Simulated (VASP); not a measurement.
# GaSb (Cm) in VASP: single point with PBEsol

Aim: the single point of GaSb with PBEsol.

Everything below comes from runs of VASP 6.6.1. Logs are shortened: lines on timing, memory, paths and dates and some standing lists are left out, and cuts for length are marked.

## Step 1: The cell of the first run

It takes space group Cm (No. 8, monoclinic). The conventional cell has a = 6.688 Å, b = 5.179 Å, c = 3.352 Å, α = 90.00°, β = 119.47°, γ = 90.00°. Within 3.8 Å of Ga (site symmetry m) lie 6 Sb at 2.91 to 3.21 Å and 2 Ga at 3.35 Å. Sb (site symmetry m) has 6 Ga at 2.91 to 3.21 Å and 2 Sb at 3.35 Å within 3.8 Å.

## Step 2: Single point, PBEsol (strained and its atoms moved)

INCAR

```
SYSTEM = GaSb
ALGO     = Normal         ! electronic algorithm
EDIFF    = 1E-7           ! SCF threshold, eV
ENCUT    = 520            ! plane-wave cutoff, eV
GGA      = PS             ! functional
ISIF     = 2              ! what is computed and relaxed
ISMEAR   = 0              ! smearing method
LASPH    = .TRUE.         ! aspherical terms in the spheres
LCHARG   = .TRUE.         ! write CHGCAR
LELF     = .TRUE.         ! ELF
LREAL    = .FALSE.        ! projectors in reciprocal space
LVHAR    = .TRUE.       
LWAVE    = .FALSE.        ! write WAVECAR
NBANDS   = 16             ! bands
NELM     = 100            ! most SCF steps
PREC     = Accurate       ! precision mode
SIGMA    = 0.1            ! smearing width, eV
```

KPOINTS

```
k-points
0
G
  14 14 14
  0 0 0
```

POSCAR

```
GaSb
1.0
   -1.6919054801      2.5894029040      2.9199290984
    1.6598475721     -2.5894029040      2.9026897153
    1.6919054801      2.5894029040     -2.9199290984
Ga Sb
1 1
Direct
    0.0011789514      0.0332398023      0.0320608509
    0.4988210486      0.4667601977     -0.0320608509
```

Potentials or basis: VASP PAW PBE potentials, release 64 (Ga_d, Sb).

Started as:

```bash
cat potpaw_PBE.64/Ga_d/POTCAR potpaw_PBE.64/Sb/POTCAR > POTCAR
mpirun -np 1 vasp_std > vasp.out
```

OUTCAR:

```text
SYSTEM = GaSb
   EDIFF = 1E-7
   ENCUT = 520
   GGA = PS
   ISIF = 2
   ISMEAR = 0
   LASPH = .TRUE.
   LREAL = .FALSE.
   NELM = 100
   PREC = Accurate

 ion  position               nearest neighbor table
   1  0.001  0.033  0.032-   2 2.91   2 2.93   2 2.97   2 2.97   2 3.21   2 3.21
   2  0.499  0.467  0.968-   1 2.91   1 2.93   1 2.97   1 2.97   1 3.21   1 3.21

  LATTYP: Found a base centered monoclinic cell.
 ALAT       =     6.6875112100
 B/A-ratio  =     0.7743995704
 C/A-ratio  =     0.5012025073
 COS(beta)  =    -0.4919307316

  Lattice vectors:

 A1 = (  -1.6598475721,  -2.5894029040,  -2.9026897153)
 A2 = (  -1.6598475721,   2.5894029040,  -2.9026897153)
 A3 = (   3.3517530522,   0.0000000000,  -0.0172393831)

Analysis of symmetry for initial positions (statically):
=====================================================================
 Subroutine PRICEL returns:
 Original cell was already a primitive cell.

 Routine SETGRP: Setting up the symmetry group for a
 base centered monoclinic supercell.

 Subroutine GETGRP returns: Found  2 space group operations
 (whereof  2 operations were pure point group operations)
 out of a pool of  4 trial point group operations.

The static configuration has the point symmetry C_1h.

Analysis of symmetry for dynamics (positions and initial velocities):
=====================================================================
 Subroutine PRICEL returns:
 Original cell was already a primitive cell.

 Routine SETGRP: Setting up the symmetry group for a
 base centered monoclinic supercell.

 Subroutine GETGRP returns: Found  2 space group operations
 (whereof  2 operations were pure point group operations)
 out of a pool of  4 trial point group operations.

The dynamic configuration has the point symmetry C_1h.

 Subroutine INISYM returns: Found  2 space group operations
 (whereof  2 operations are pure point group operations),
 and found     1 'primitive' translations

----------------------------------------------------------------------------------------

                                     Primitive cell

  volume of cell :      50.5333

  direct lattice vectors                    reciprocal lattice vectors
    -1.691905480  2.589402904  2.919929098     0.000883372  0.193094709  0.171748890
     1.659847572 -2.589402904  2.902689715     0.299243157  0.000000000  0.173391586
[... 78 lines left out ...]
   ICHARG =      2    charge: 1-file 2-atom 10-const
   ISPIN  =      1    spin polarized calculation?
   LNONCOLLINEAR =      F non collinear calculations
   LSORBIT =      F    spin-orbit coupling
   LASPH  =      T    aspherical Exc in radial PAW
   ENCUT  =  520.0 eV  38.22 Ry    6.18 a.u.   7.91  7.86  7.91*2*pi/ulx,y,z
   NELM   =    100;   NELMIN=  2; NELMDL= -5     # of ELM steps
   EDIFF  = 0.1E-06   stopping-criterion for ELM
   LREAL  =      F    real-space projection
   EDIFFG = 0.1E-05   stopping-criterion for IOM
   NSW    =      0    number of steps for IOM
   IBRION =     -1    ionic relax: 0-MD 1-quasi-New 2-CG
   NFREE  =      0    steps in history (QN), initial steepest desc. (CG)
   ISIF   =      2    stress and relaxation
   ISYM   =      2    0-nonsym 1-usesym 2-fastsym
   POTIM  = 0.5000    time-step for ionic-motion
   TEBEG  =    0.0;   TEEND  =   0.0 temperature during run
   PSTRESS=    0.0 pullay stress
   NELECT =      18.0000    total number of electrons
   NUPDOWN=      -1.0000    fix difference up-down
   EMIN   =  10.00;   EMAX   =-10.00  energy-range for DOS
   EFERMI =   0.00;   METHOD = LEGACY
   ISMEAR =     0;   SIGMA  =   0.10  broadening in eV -4-tet -1-fermi 0-gaus
   EFERMI_NEDOS =   21; number of points for ismear=-14 and -15
   IALGO  =     38    algorithm
   IMIX   =      4    mixing-type and parameters
     AMIX     =   0.40;   BMIX     =  1.00
     AMIX_MAG =   1.60;   BMIX_MAG =  1.00
  volume/ion in A,a.u.               =      25.27       170.51
  Fermi-wavevector in a.u.,A,eV,Ry     =   1.160486  2.193000 18.323332  1.346727
  Thomas-Fermi vector in A             =   2.297068
   LORBIT       =      0    0 simple, 1 ext, 2 COOP (PROOUT), +10 PAW based schemes
   GGA     = PS    functional components
   LHFCALC =     F    Hartree Fock is set to
   AEXX    =    0.0000 exact exchange contribution
   IVDW    =     0    specifies the selected vdW correction
   LEPSILON=     F    determine dielectric tensor
   LRPA    =     F    only Hartree local field effects (RPA)
 non-spin polarized calculation
 Gauss-broadening in eV      SIGMA  =   0.10
  energy-cutoff  :      520.00
  volume of cell :       50.53
 maximum number of plane-waves:      1390
   NGX = 15   NGY = 15   NGZ = 15

 number of electron      18.0000002 magnetization

 Free energy of the ion-electron system (eV)
  ---------------------------------------------------
  ext. energy  EPLUGINS =         0.00000000
  ---------------------------------------------------
  free energy    TOTEN  =        -7.79683936 eV

  energy without entropy =       -7.79275191  energy(sigma->0) =       -7.79479563

 E-fermi :   5.8806     XC(G=0): -10.1535

 val. band max:        5.8777529399   @ k =  -0.2143  -0.2857   0.1429
 cond. band min:       5.8874996975   @ k =  -0.4286  -0.1429   0.4286
 fundamental gap:      0.0097467576
 Fermi energy:         5.8806274286

 k-point     1 :       0.0000    0.0000    0.0000
  band No.  band energies     occupation
      1      -8.9235      2.00000
      2      -8.8648      2.00000
      3      -8.8575      2.00000
      4      -8.8531      2.00000
      5      -8.8378      2.00000
      6      -5.6954      2.00000
[... 433 lines left out ...]
      3      -8.8624      2.00000
      4      -8.8483      2.00000
      5      -8.8432      2.00000
      6      -5.2274      2.00000
[... 8 lines left out ...]
     15      13.8752      0.00000
     16      16.3689      0.00000

 [... further k-points ...]
[... 5 lines left out ...]
  --------------------------------------------------------------------------------------
  -------------------------------------------------------------------------------------
  Total       -1.7172441     -1.3851923     -1.5423342      0.0000000      0.0000000      0.0664309
  in kB      -54.4458657    -43.9180407    -48.9002819      0.0000000      0.0000000      2.1062156
  external PRESSURE =     -49.0880628 kB  Pullay stress =       0.0000000 kB

 VOLUME and BASIS-vectors are now :
 -----------------------------------------------------------------------------
  energy-cutoff  :      520.00
  volume of cell :       50.53
      direct lattice vectors                 reciprocal lattice vectors
    -1.691905480  2.589402904  2.919929098     0.000883372  0.193094709  0.171748890
     1.659847572 -2.589402904  2.902689715     0.299243157  0.000000000  0.173391586
     1.691905480  2.589402904 -2.919929098     0.298359785  0.193094709  0.001642696

 POSITION                                       TOTAL-FORCE (eV/Angst)
 -----------------------------------------------------------------------------------
      0.10742      0.00000      0.00631         0.002627     -0.000000     -0.029787
      1.56845      2.58940     -0.01493        -0.002627      0.000000      0.029787
 -----------------------------------------------------------------------------------
    total drift:                               -0.000188      0.000002      0.000172

  FREE ENERGIE OF THE ION-ELECTRON SYSTEM (eV)
  ---------------------------------------------------
  free  energy   TOTEN  =        -7.7968393584 eV

  energy  without entropy=       -7.7927519067  energy(sigma->0) =       -7.79479563
```

It took 9 min on 1 thread of AMD EPYC 7R13 (Zen 3), shared host; peak memory 0.66 GiB.

What came out:

| Property | Result |
| --- | --- |
| Free energy | -7.7968 eV |
| Pressure | -4.9 GPa |
| Largest force | 0.030 eV/Å |
| Band gap on the k mesh | zero (band 9 reaches 8.32 eV, above the bottom of band 10 at 3.44 eV) |

Forces in eV/Å, atoms in the order of the input:
```
Ga   0.003  0.000 -0.030
Sb  -0.003  0.000  0.030
```

Stress tensor (GPa, compression positive):
```
-5.44  0.00  0.21
 0.00 -4.39  0.00
 0.21  0.00 -4.89
```

Levels at points of the mesh, in eV from the Fermi level:
```
           k point  band 7  band 8  band 9  band 10  band 11  band 12
(0.00, 0.00, 0.00)   -2.56   -1.73   -1.15     3.80     3.82     6.17
(0.50, 0.00, 0.00)   -7.67    0.12    1.69     2.69     3.01     3.59
(0.00, 0.50, 0.00)   -6.06   -1.49   -0.60    -0.10     1.23     2.39
(0.50, 0.50, 0.00)   -4.87   -3.32   -1.97    -1.83     3.16     4.46
(0.50, 0.00, 0.50)   -6.14   -1.42   -0.55    -0.04     1.32     2.52
(0.50, 0.50, 0.50)   -5.42   -4.81   -4.32     1.76     5.32     9.32
```

Caveat: the cell differs from its parent crystal (strained and its atoms moved); the PAW data sets were made with another functional, which shifts forces and pressure a little; spin-orbit coupling is left out, which moves the levels of the heavy elements.
